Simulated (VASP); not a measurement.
# GaN in VASP: single point with PBEsol+D3(BJ)

Aim: the single point of GaN with PBEsol+D3(BJ).

All numbers are computed with VASP 6.6.1; they aren't measurements. Logs are shortened: lines on timing, memory, paths and dates and some standing lists are left out, and cuts for length are marked.

## Step 1: The cell of the first run

The cell holds a slab with vacuum, 2 atoms: a = 3.181 Å, b = 3.181 Å, c = 21.400 Å, α = 90.00°, β = 90.00°, γ = 120.00°.

## Step 2: Single point, PBEsol+D3(BJ)

INCAR reads:

```
ALGO = Normal
DIPOL = 0.5 0.5 0.647
EDIFF = 1E-6
ENCUT = 520
GGA = PS
GGA_COMPAT = False
IDIPOL = 3
ISIF = 2
ISMEAR = 0
IVDW = 12
LASPH = True
LCHARG = False
LDIPOL = True
LREAL = False
LWAVE = False
NBANDS = 16
NELM = 120
NELMDL = -8
PREC = Accurate
SIGMA = 0.04
```

KPOINTS reads:

```
k-points
0
Gamma
  12 12 1
```

POSCAR reads:

```
GaN
1.0
    3.1813364868      0.0000000000      0.0000000000
   -1.5906682434      2.7551182155      0.0000000000
    0.0000000000      0.0000000000     21.4000000000
Ga N
1 1
Direct
    0.3333333333      0.6666666667      0.6460091247
    0.0000000000      0.0000000000      0.6473096638
```

Potentials or basis: VASP PAW PBE potentials, release 64 (Ga_d, N).

Started as:

```console
cat potpaw_PBE.64/Ga_d/POTCAR potpaw_PBE.64/N/POTCAR > POTCAR
mpirun -np 1 vasp_std > vasp.out
```

OUTCAR:

```text
EDIFF = 1E-6
   ENCUT = 520
   GGA = PS
   ISIF = 2
   ISMEAR = 0
   IVDW = 12
   LASPH = True
   LREAL = False
   NELM = 120
   NELMDL = -8
   PREC = Accurate
 IVDW          = 12

 ion  position               nearest neighbor table
   1  0.333  0.667  0.646-   2 1.84   2 1.84   2 1.84
   2  0.000  0.000  0.647-   1 1.84   1 1.84   1 1.84

  LATTYP: Found a hexagonal cell.
 ALAT       =     3.1813364868
 C/A-ratio  =     6.7267326448

  Lattice vectors:

 A1 = (   3.1813364868,   0.0000000000,   0.0000000000)
 A2 = (  -1.5906682434,   2.7551182155,   0.0000000000)
 A3 = (   0.0000000000,   0.0000000000,  21.4000000000)

Analysis of symmetry for initial positions (statically):
=====================================================================
 Subroutine PRICEL returns:
 Original cell was already a primitive cell.

 Routine SETGRP: Setting up the symmetry group for a
 hexagonal supercell.

 Subroutine GETGRP returns: Found  6 space group operations
 (whereof  6 operations were pure point group operations)
 out of a pool of 24 trial point group operations.

The static configuration has the point symmetry C_3v.

Analysis of symmetry for dynamics (positions and initial velocities):
=====================================================================
 Subroutine PRICEL returns:
 Original cell was already a primitive cell.

 Routine SETGRP: Setting up the symmetry group for a
 hexagonal supercell.

 Subroutine GETGRP returns: Found  6 space group operations
 (whereof  6 operations were pure point group operations)
 out of a pool of 24 trial point group operations.

The dynamic configuration has the point symmetry C_3v.

 Subroutine INISYM returns: Found  6 space group operations
 (whereof  6 operations are pure point group operations),
 and found     1 'primitive' translations

----------------------------------------------------------------------------------------

                                     Primitive cell

  volume of cell :     187.5701

  direct lattice vectors                    reciprocal lattice vectors
     3.181336487  0.000000000  0.000000000     0.314333301  0.181480416  0.000000000
    -1.590668243  2.755118216  0.000000000     0.000000000  0.362960832  0.000000000
     0.000000000  0.000000000 21.400000000     0.000000000  0.000000000  0.046728972

[... 79 lines left out ...]
   EDIFFG = 0.1E-04   stopping-criterion for IOM
   NSW    =      0    number of steps for IOM
   IBRION =     -1    ionic relax: 0-MD 1-quasi-New 2-CG
   NFREE  =      0    steps in history (QN), initial steepest desc. (CG)
   ISIF   =      2    stress and relaxation
   ISYM   =      2    0-nonsym 1-usesym 2-fastsym
   POTIM  = 0.5000    time-step for ionic-motion
   TEBEG  =    0.0;   TEEND  =   0.0 temperature during run
   PSTRESS=    0.0 pullay stress
   NELECT =      18.0000    total number of electrons
   NUPDOWN=      -1.0000    fix difference up-down
   EMIN   =  10.00;   EMAX   =-10.00  energy-range for DOS
   EFERMI =   0.00;   METHOD = LEGACY
   ISMEAR =     0;   SIGMA  =   0.04  broadening in eV -4-tet -1-fermi 0-gaus
   EFERMI_NEDOS =   21; number of points for ismear=-14 and -15
   IALGO  =     38    algorithm
   IMIX   =      4    mixing-type and parameters
     AMIX     =   0.40;   BMIX     =  1.00
     AMIX_MAG =   1.60;   BMIX_MAG =  1.00
  volume/ion in A,a.u.               =      93.79       632.89
  Fermi-wavevector in a.u.,A,eV,Ry     =   0.749511  1.416370  7.643293  0.561766
  Thomas-Fermi vector in A             =   1.846047
   LORBIT       =      0    0 simple, 1 ext, 2 COOP (PROOUT), +10 PAW based schemes
   GGA     = PS    functional components
   LHFCALC =     F    Hartree Fock is set to
   AEXX    =    0.0000 exact exchange contribution
   IVDW    =    12    specifies the selected vdW correction
   LEPSILON=     F    determine dielectric tensor
   LRPA    =     F    only Hartree local field effects (RPA)
 non-spin polarized calculation
 Gauss-broadening in eV      SIGMA  =   0.04
  energy-cutoff  :      520.00
  volume of cell :      187.57
 maximum number of plane-waves:      5085
 NGX is ok and might be reduce to    24
   NGX = 11   NGY = 11   NGZ = 79

 number of electron      18.0000001 magnetization

 dipolmoment           0.000000      0.000000      0.008059 electrons x Angstroem

 Free energy of the ion-electron system (eV)
  ---------------------------------------------------
  ext. energy  EPLUGINS =         0.00000000
  ---------------------------------------------------
  free energy    TOTEN  =       -12.25382622 eV

  energy without entropy =      -12.25382622  energy(sigma->0) =      -12.25382622

 E-fermi :  -3.9573     XC(G=0):  -2.0820

 val. band max:       -4.1474847387   @ k =   0.3333   0.3333   0.0000
 cond. band min:      -1.8056705350   @ k =   0.0000   0.0000   0.0000
 fundamental gap:      2.3418142037
 Fermi energy:        -3.9573431788

 k-point     1 :       0.0000    0.0000    0.0000
  band No.  band energies     occupation
      1     -19.5098      2.00000
      2     -17.4626      2.00000
      3     -17.4626      2.00000
      4     -17.1706      2.00000
      5     -17.1706      2.00000
      6     -16.5106      2.00000
[... 338 lines left out ...]
      3     -17.2859      2.00000
      4     -17.2294      2.00000
      5     -17.1302      2.00000
      6     -14.9267      2.00000
[... 8 lines left out ...]
     15       7.2739      0.00000
     16       7.5949      0.00000

------------------------ aborting loop because EDIFF is reached ----------------------------------------

 vacuum level on the upper side and lower side of the slab       (xc-potential included)        -0.008        -0.177

 Edisp (eV)   -0.13090

 E8    (eV) :    -0.0854

  FORCE on cell =-STRESS in cart. coord.  units (eV):
  Direction    XX          YY          ZZ          XY          YZ          ZX
  --------------------------------------------------------------------------------------
  -------------------------------------------------------------------------------------
  Total      -0.21194    -0.21194    -0.01785    -0.00000     0.00000     0.00000
  in kB      -1.81035    -1.81035    -0.15244    -0.00000     0.00000     0.00000
  external pressure =       -1.26 kB  Pullay stress =        0.00 kB

 VOLUME and BASIS-vectors are now :
 -----------------------------------------------------------------------------
  energy-cutoff  :      520.00
  volume of cell :      187.57
      direct lattice vectors                 reciprocal lattice vectors
     3.181336487  0.000000000  0.000000000     0.314333301  0.181480416  0.000000000
    -1.590668243  2.755118216  0.000000000     0.000000000  0.362960832  0.000000000
     0.000000000  0.000000000 21.400000000     0.000000000  0.000000000  0.046728972

 POSITION                                       TOTAL-FORCE (eV/Angst)
 -----------------------------------------------------------------------------------
     -0.00000      1.83675     13.82460         0.000000     -0.000000      0.106023
      0.00000      0.00000     13.85243        -0.000000      0.000000     -0.106023
 -----------------------------------------------------------------------------------
    total drift:                               -0.000005      0.000004      0.000031

  FREE ENERGIE OF THE ION-ELECTRON SYSTEM (eV)
  ---------------------------------------------------
  free  energy   TOTEN  =       -12.3847279353 eV

  energy  without entropy=      -12.3847279353  energy(sigma->0) =      -12.38472794

 vacuum level on the upper side and lower side of the slab         1.209         1.040
```

OSZICAR:

```text
N       E                     dE             d eps       ncg     rms          rms(c)
DAV:   1     0.118093132781E+03    0.11809E+03   -0.78867E+03   608   0.945E+02
DAV:   2     0.409767094424E+01   -0.11400E+03   -0.10505E+03   776   0.224E+02
DAV:   3    -0.141274506010E+02   -0.18225E+02   -0.18014E+02   688   0.885E+01
[... 20 lines left out ...]
DAV:  24    -0.122538142611E+02    0.17399E-04   -0.81620E-05   832   0.105E-01    0.114E-02
DAV:  25    -0.122538209960E+02   -0.67349E-05   -0.18018E-05   736   0.405E-02    0.410E-03
DAV:  26    -0.122538238912E+02   -0.28952E-05   -0.13179E-06   584   0.107E-02    0.500E-03
DAV:  27    -0.122538258288E+02   -0.19376E-05   -0.32500E-07   480   0.630E-03    0.413E-03
DAV:  28    -0.122538262160E+02   -0.38718E-06   -0.15537E-07   520   0.350E-03
   1 F= -.12384728E+02 E0= -.12384728E+02  d E =-.481700E-13
```

stdout:

```text
POSCAR found type information on POSCAR GaN
 POSCAR found :  2 types and       2 ions
 scaLAPACK will be used
 -----------------------------------------------------------------------------
|                                                                             |
|                                                                             |
|     You enforced a specific xc type in the INCAR file but a different       |
|     I HOPE YOU KNOW WHAT YOU ARE DOING!                                     |
|                                                                             |
 -----------------------------------------------------------------------------

 LDA part: xc-table for (Slater+PW92), standard interpolation
 POSCAR, INCAR and KPOINTS ok, starting setup
 FFT: planning ... GRIDC
 FFT: planning ... GRID_SOFT
 FFT: planning ... GRID
 WAVECAR not read
 entering main loop
```

Run time: 52 s. Hardware: 1 thread of Intel Xeon 6975P-C (Granite Rapids), shared host; peak memory 0.3 GiB.

Results:

| Quantity | Value |
| --- | --- |
| Free energy | -12.3847 eV |
| Largest force | 0.106 eV/Å |
| Band gap on the k mesh | 2.34 eV (least direct gap 2.59 eV) |
| Dispersion energy per atom | -0.065 eV |

Forces on the atoms (eV/Å):
```
Ga   0.000  0.000  0.106
N    0.000  0.000 -0.106
```

Caveat: the PAW data sets were made with another functional, which shifts forces and pressure a little.
